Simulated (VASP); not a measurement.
Set up this calculation in VASP 6.6.1, as the native input.

* Task: single point
* Functional: PBEsol
* Potentials or basis: VASP PAW PBE potentials, release 64 (In_d, P)
* Cutoff: 500 eV
* k mesh: 4 × 4 × 4
* Occupations: gaussian, width 0.01 eV
* Spin: no spin polarisation
* Dipole correction: no
* Further INCAR settings: ALGO = Normal; EDIFF = 1e-06; NBANDS = 16

The structure of InP (gw) lies in POSCAR:

```
InP
1.0
    0.0256010229      2.9356461975      2.9100451747
    2.9356461975      0.0256010229      2.9100451747
    2.9612472204      2.9612472204      0.0000000000
In P
1 1
Direct
    0.0015412085      0.0015412085     -0.0015412085
    0.2484587915      0.2484587915      0.2515412085
```

The input as run:

INCAR

```
SYSTEM = InP
ALGO = Normal
EDIFF = 1E-6
ENCUT = 500
GGA = PS
GGA_COMPAT = .FALSE.
ISIF = 2
ISMEAR = 0
LASPH = .TRUE.
LCHARG = .FALSE.
LREAL = .FALSE.
LWAVE = .FALSE.
NBANDS = 16
NELM = 120
PREC = Accurate
SIGMA = 0.01
```

KPOINTS

```
k-points
0
G
  4 4 4
  0 0 0
```

Potentials or basis: VASP PAW PBE potentials, release 64 (In_d, P).

Command:

```console
$ cat potpaw_PBE.64/In_d/POTCAR potpaw_PBE.64/P/POTCAR > POTCAR
$ mpirun -np 1 vasp_std > vasp.out
```

Results of the run:

```
Pressure               : 1.0 GPa
Largest force          : 0.004 eV/Å
Band gap on the k mesh : 0.57 eV, direct
```

Caveat: the k points lie up to 0.47 Å⁻¹ apart; the PAW data sets were made with another functional, which shifts forces and pressure a little; spin-orbit coupling is left out, which moves the levels of the heavy elements.

Wall time 33 s on 1 thread of Intel Xeon 8259CL (shared host), peak memory 0.17 GiB.
